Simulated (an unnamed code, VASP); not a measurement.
## InSb: VASP beside the unnamed code

INCAR

```
PREC     = Accurate       # precision mode
ENCUT    = 520            # plane-wave cutoff, eV
EDIFF    = 1E-8           # SCF threshold, eV
ISMEAR   = -1             # smearing method
SIGMA    = 0.08           # smearing width, eV
LREAL    = False          # projectors in reciprocal space
LASPH    = True           # aspherical terms in the spheres
NELM     = 100            # most SCF steps
ALGO     = Normal         # electronic algorithm
ISIF     = 2              # what is computed and relaxed
LWAVE    = False          # write WAVECAR
LCHARG   = False          # write CHGCAR
GGA      = PE             # functional
LEFG     = True         
NBANDS   = 26             # bands
```

File KPOINTS:

```
Automatic mesh
0
Gamma
  6 6 11
```

File POSCAR:

```
InSb
1.0
    5.1962900000      0.0000000000      0.0000000000
    0.0000000000      5.5406400000      0.0000000000
    0.0000000000      0.0000000000      3.0630000000
In Sb
2 2
Direct
    0.0000000000      0.0000000000      0.0000000000
    0.5000000000      0.5000000000      0.0000000000
    0.5000000000      0.0000000000      0.8350000000
    0.0000000000      0.5000000000      0.1650000000
```

Input for the unnamed code:

```yaml
crystal:
  lattice:
    - [5.19629, 0.0, 0.0]
    - [0.0, 5.54064, 0.0]
    - [0.0, 0.0, 3.063]
  atoms:
    - { symbol: In, position: [0.0, 0.0, 0.0] }
    - { symbol: In, position: [0.5, 0.5, 0.0] }
    - { symbol: Sb, position: [0.5, 0.0, 0.835] }
    - { symbol: Sb, position: [0.0, 0.5, 0.165] }
kpoints:
  mp_grid: { grid: [6, 6, 11] }
scf:
  occupations: { method: fermi_dirac, width: 0.08 }
hamiltonian:
  xc: pbe
  pseudopotentials: { kind: all_electron, datasets: crystal }
output:
  forces: true
  stress: true
  eigenvalues: true
  efg: { contact_densities: true }
```

Change from the starting cell: equal xx and yy strain of -3 %, crystal datasets.

Alike in both runs: task electric field gradients; functional PBE; k mesh 6 × 6 × 11; occupations fermi-dirac, width 0.08 eV; no spin polarisation.

```csv
,VASP,unnamed code
version,VASP 6.6.1,unnamed code
potentials or method,"VASP PAW PBE potentials, release 64 (In_d, Sb), cutoff 520 eV","all-electron PAW with datasets made for the crystal, scalar-relativistic"
```

```tsv
	VASP	unnamed code	unnamed code less VASP
pressure (GPa)	27.1	27.1	-0.02
traceless stress, the component that is largest in VASP (GPa)	17.13	17.18	+0.052
rms of the force components (eV/Å)	0.488	0.489	+0.0008
size of Vzz on the site where it differs most (V/Å²)	98.3	85.2	-13.08
```

Atom by atom the forces differ by 0.001 eV/Å (rms over components). The unnamed code ran all-electron here, and VASP with PAW potentials.

Spin-orbit coupling is off throughout.

Cost of the runs:

|  | VASP | unnamed code |
| --- | --- | --- |
| wall time | not given | 55 s |
| run on | 1 core | 1 thread |
| processor | AMD EPYC 9R45 (Zen 5) | Arm Neoverse V1 |
| launch command | `mpirun -np 1 vasp_std > vasp.out` | `dft run input.yaml --threads 1 --pin off --max-ram 4096MiB --backend cpu --events-out ev --progress --plain --runs-dir out` |

Each time is that of a single run on a host shared with other jobs, which can slow it. A run may also have computed things that aren't shown. The unnamed code was a development build. These times show the scale of the cost.
